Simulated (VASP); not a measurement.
Set up this calculation in VASP 6.6.1, as the native input.

```yaml
Task: single point
Functional: PBE
Potentials_or_basis: VASP PAW PBE potentials, release 64 (Y_sv, Si, O)
Cutoff: 520 eV
k_mesh: 3 × 3 × 6
Occupations: gaussian, width 0.1 eV
Spin: collinear spin, ferromagnetic start
Starting_moments: "[0.0, 0.0, 0.0, 0.0, 0.0, 1.0] μB"
Dipole_correction: no
Further_INCAR_settings: ALGO = Normal; EDIFF = 1e-07; NBANDS = 33
```

The structure of Y2Si3O lies in POSCAR:

```
Y2Si3O
1.0
    5.0027795750     -0.0000000025      0.0000000000
   -2.5013897854      4.3325342027      0.0000000000
    0.0000000000      0.0000000000      5.2301114570
Y Si O
2 3 1
Direct
    0.3333333333      0.6666666667      0.0000000000
    0.6666666667      0.3333333333      0.0000000000
    0.5000000000      0.0000000000      0.5000000000
    0.0000000000      0.5000000000      0.5000000000
    0.5000000000      0.5000000000      0.5000000000
    0.0000000000      0.0000000000      0.0000000000
```

The cell was generated, and may not be a known phase.

The input as run:

INCAR

```
SYSTEM = Y2Si3O
  PREC = Accurate
  ENCUT = 520
  EDIFF = 1E-7
  ISMEAR = 0
  SIGMA = 0.1
  LREAL = .False.
  LASPH = .True.
  NELM = 150
  ALGO = Normal
  ISIF = 2
  LWAVE = .False.
  LCHARG = .False.
  ISPIN = 2
  MAGMOM = 0 0 0 0 0 1
  LORBIT = 11
  LMAXMIX = 4
  GGA = PE
  NBANDS = 33
```

KPOINTS

```
regular mesh
0
Gamma
  3 3 6
  0 0 0
```

Potentials or basis: VASP PAW PBE potentials, release 64 (Y_sv, Si, O).

Run with:

```bash
$ cat potpaw_PBE.64/Y_sv/POTCAR potpaw_PBE.64/Si/POTCAR potpaw_PBE.64/O/POTCAR > POTCAR
$ mpirun -np 1 vasp_std > vasp.out
```

Results of the run:

| Quantity | Value |
| --- | --- |
| Pressure | 0.0 GPa |
| Band gap on the k mesh | zero (filled and empty bands overlap) |
| Net moment | 0.00 μB per cell |
| Valence electrons inside the program's atomic spheres | Y 9.76; Si 1.64; O 4.79 |

Caveat: the k points lie up to 0.48 Å⁻¹ apart, too coarse for converged energies and pressures of a metal.

Wall time 2.6 min on 1 thread of AMD EPYC 7R13 Processor (Zen 3), with other jobs on the host, peak memory 0.29 GiB.
